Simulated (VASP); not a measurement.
Write the native input for VASP 6.6.1 that does the following.

```
Task                   : single point
Functional             : PBE
Dispersion             : D3(BJ)
Potentials or basis    : VASP PAW PBE potentials, release 64 (Si)
Cutoff                 : 500 eV
k mesh                 : 10 × 10 × 4
Occupations            : gaussian, width 0.05 eV
Spin                   : no spin polarisation
Dipole correction      : no
Further INCAR settings : ALGO = Normal; EDIFF = 1e-06; NBANDS = 26
```

The structure of Si lies in POSCAR:

```
Si
1.0
    0.0000000000      0.0000000000      3.8608359371
    3.3455832253     -3.3455832253     -1.9304179686
    6.6911664507      6.6911664507      0.0000000000
Si
8
Direct
   -0.0445817808      0.0000000000      0.1786105076
    0.4634594526      0.0000000000      0.6786105076
    0.4634594526      0.0000000000      0.3213894924
   -0.0445817808      0.0000000000      0.8213894924
    0.8178151369      0.6427789847      0.0000000000
    0.4060861760      0.6427789847      0.5000000000
    0.1750361522      0.3572210153      0.0000000000
    0.7633071913      0.3572210153      0.5000000000
```

These files were run (other wordings do the same):

INCAR

```
SYSTEM = Si
ALGO = Normal
EDIFF = 1E-6
ENCUT = 500
GGA = PE
GGA_COMPAT = .False.
ISIF = 2
ISMEAR = 0
IVDW = 12
LASPH = .True.
LCHARG = .False.
LREAL = .False.
LWAVE = .False.
NBANDS = 26
NELM = 120
PREC = Accurate
SIGMA = 0.05
```

KPOINTS

```
k-points
0
Gamma
  10 10 4
  0 0 0
```

Potentials or basis: VASP PAW PBE potentials, release 64 (Si).

Command:

```sh
$ cat potpaw_PBE.64/Si/POTCAR > POTCAR
$ mpirun -np 1 vasp_std > vasp.out
```

It gave:

| Property | Result |
| --- | --- |
| Pressure | -2.9 GPa |
| Largest force | 0.789 eV/Å |
| Band gap on the k mesh | 0.04 eV (least direct gap 0.71 eV) |
| Dispersion energy per atom | -0.287 eV |

Caveat: three body term missing.

It took 7.5 min on 1 thread of Oxide Virtual Turin-like Processor, on a shared host, peak memory 0.4 GiB.
